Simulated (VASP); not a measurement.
Wanted: the native input for a VASP 6.6.1 run.

```
Task                   : single point
Functional             : PBE
Potentials or basis    : VASP PAW PBE potentials, release 64 (Ni, O)
Cutoff                 : 520 eV
k mesh                 : 19 × 19 × 19
Occupations            : fermi-dirac, width 0.0612256 eV
Spin                   : no spin polarisation
Dipole correction      : no
Further INCAR settings : ALGO = Normal; EDIFF = 1e-07; NBANDS = 20
```

The structure of Ni2O (antifluorite type) lies in POSCAR:

```
Ni2O
1.0
    0.0000000000      2.5433708832      2.5433708832
    2.5433708832      0.0000000000      2.5433708832
    2.5433708832      2.5433708832      0.0000000000
Ni O
2 1
Direct
    0.2500000000      0.2500000000      0.2500000000
    0.7500000000      0.7500000000      0.7500000000
    0.0000000000      0.0000000000      0.0000000000
```

These files were run (other wordings do the same):

INCAR

```
ALGO = Normal
EDIFF = 1E-7
ENCUT = 520
GGA = PE
ISIF = 2
ISMEAR = -1
LASPH = True
LCHARG = False
LREAL = False
LWAVE = False
NBANDS = 20
NELM = 100
PREC = Accurate
SIGMA = 0.06122561905347299
```

KPOINTS

```
k-points
0
Gamma
  19 19 19
```

Potentials or basis: VASP PAW PBE potentials, release 64 (Ni, O).

Run with:

```bash
$ cat potpaw_PBE.64/Ni/POTCAR potpaw_PBE.64/O/POTCAR > POTCAR
$ mpirun -np 1 vasp_std > vasp.out
```

It gave:

| Quantity | Value |
| --- | --- |
| Pressure | -5.5 GPa |
| Band gap on the k mesh | zero (bands 13 and 14 overlap by 0.36 eV) |

Caveat: the cell stands under tension; the run has no spin polarisation.

It took 4.9 min on 1 thread of Intel Xeon 8259CL, with other jobs on the host, peak memory 0.26 GiB.
